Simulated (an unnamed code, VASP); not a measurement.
**SnO in VASP and in the unnamed code**

Contents of INCAR:

```
SYSTEM = SnO
PREC = Accurate
ENCUT = 1340
EDIFF = 1E-6
ISMEAR = 0
SIGMA = 0.15
LREAL = .FALSE.
LASPH = .TRUE.
NELM = 120
ALGO = Normal
ISIF = 2
LWAVE = .FALSE.
LCHARG = .FALSE.
NBANDS = 28
GGA_COMPAT = .FALSE.
```

KPOINTS

```
Automatic mesh
0
G
  10 10 8
  0 0 0
```

File POSCAR:

```
SnO
1.0
    3.7657594054      0.0000000000      0.0000000000
    0.0000000000      3.7657594054      0.0000000000
    0.0000000000      0.0000000000      4.4234000000
Sn O
2 2
Direct
    0.0000000000      0.5000000000      0.2455950842
    0.5000000000      0.0000000000      0.7544049158
    0.0000000000      0.0000000000      0.0000000000
    0.5000000000      0.5000000000      0.0000000000
```

Input for the unnamed code:

```yaml
crystal:
  lattice:
    - [3.7657594054, 0.0, 0.0]
    - [0.0, 3.7657594054, 0.0]
    - [0.0, 0.0, 4.4234]
  atoms:
    - { symbol: Sn, position: [0.0, 0.5, 0.2455950842] }
    - { symbol: Sn, position: [0.5, 0.0, 0.7544049158] }
    - { symbol: O, position: [0.0, 0.0, 0.0] }
    - { symbol: O, position: [0.5, 0.5, 0.0] }
basis:
  ecutwfc: 520.0
kpoints:
  mp_grid: { grid: [10, 10, 8] }
hamiltonian:
  xc: lda
  pseudopotentials: { kind: paw, paw: { folder: soft_1 } }
scf:
  occupations: { method: gaussian, width: 0.15 }
output:
  forces: true
  stress: true
  eigenvalues: true
```

Alike in both runs: task single point; functional LDA; k mesh 10 × 10 × 8; occupations gaussian, width 0.15 eV; no spin polarisation.

|  | VASP | unnamed code |
| --- | --- | --- |
| version | VASP 6.6.1 | unnamed code |
| potentials or method | VASP PAW LDA potentials, release 64 (Sn_d, O_h) | scalar-relativistic, plane waves, PAW |
| plane-wave cutoff (eV) | 1340 | 520 |
| valence electrons in the cell | 40 | 40 |

```tsv
	VASP	unnamed code	unnamed code less VASP
gap on the k mesh at the Fermi level (eV)	none	none	-
pressure (GPa)	5.7	5.1	-0.58
traceless stress, the component that is largest in VASP (GPa)	1.74	1.80	+0.059
rms of the force components (eV/Å)	0.430	0.372	-0.0577
```

The unnamed code warns that its potentials were made for another functional, while VASP's fit it. LDA's correlation is that of Perdew and Zunger in VASP and of Perdew and Wang (1992) in the unnamed code. Atom by atom the forces differ by 0.058 eV/Å (rms over components). A gap of «none» marks a metal or a gap that the smearing closes.

Cost of the runs:

- unnamed code: 11 s of wall time on 1 thread of an AMD EPYC 7R43 (Zen 3), started by `dft run input.yaml --threads 1 --pin off --max-ram 2048MiB --backend cpu --events-out ev --progress --plain --runs-dir out`.

Each run was timed once on a shared host, so it is rough. A run may also have computed things that aren't shown. The unnamed code was a development build.
